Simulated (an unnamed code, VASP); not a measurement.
# One calculation of CaMg, two programs

Contents of INCAR:

```
PREC = Accurate
ENCUT = 520
EDIFF = 1E-6
ISMEAR = 0
SIGMA = 0.15
LREAL = False
LASPH = True
NELM = 80
ALGO = Normal
ISIF = 2
LWAVE = False
LCHARG = False
NBANDS = 13
```

Contents of KPOINTS:

```
Automatic mesh
0
Gamma
  15 15 8
```

The input POSCAR:

```
CaMg
1.0
    3.7781621001      0.0000000000      0.0000000000
   -1.8890810500      3.2719843583      0.0000000000
    0.0000000000      0.0000000000      5.7909669400
Ca Mg
1 1
Direct
    0.0000000000      0.0000000000      0.5000000000
    0.6666666667      0.3333333333      0.0000000000
```

Input for the unnamed code:

```yaml
crystal:
  lattice:
    - [3.7781621001, 0.0, 0.0]
    - [-1.88908105, 3.2719843583, 0.0]
    - [0.0, 0.0, 5.79096694]
  atoms:
    - { symbol: Ca, position: [0.0, 0.0, 0.5] }
    - { symbol: Mg, position: [0.6666666667, 0.3333333333, 0.0] }
basis:
  ecutwfc: 420
kpoints:
  mp_grid: { grid: [15, 15, 8] }
hamiltonian:
  xc: lda
scf:
  occupations: { method: gaussian, width: 0.15 }
output:
  forces: true
  stress: true
  eigenvalues: true
```

Change from the starting cell: strain +0.030 along x and y, +0.030 along z, atoms carried along.

Alike in both runs: task single point; functional LDA; k mesh 15 × 15 × 8; occupations gaussian, width 0.15 eV; no spin polarisation.

|  | VASP | unnamed code |
| --- | --- | --- |
| version | VASP 6.6.1 | unnamed code |
| potentials or method | VASP PAW LDA potentials, release 64 (Ca_sv, Mg) | scalar-relativistic, plane waves, PAW |
| plane-wave cutoff (eV) | 520 | 420 |
| valence electrons in the cell | 12 | 20 |

|  | VASP | unnamed code | unnamed code less VASP |
| --- | --- | --- | --- |
| gap on the k mesh at the Fermi level (eV) | none | none | - |
| pressure (GPa) | -3.3 | -3.1 | +0.18 |
| traceless stress, the component that is largest in VASP (GPa) | -0.76 | -0.66 | +0.103 |

LDA's correlation is that of Perdew and Zunger in VASP and of Perdew and Wang (1992) in the unnamed code. A gap of «none» marks a metal or a gap that the smearing closes. VASP's potentials hold 12 valence electrons a cell and the unnamed code's 20, so a difference there can come from the potentials and not from the codes.
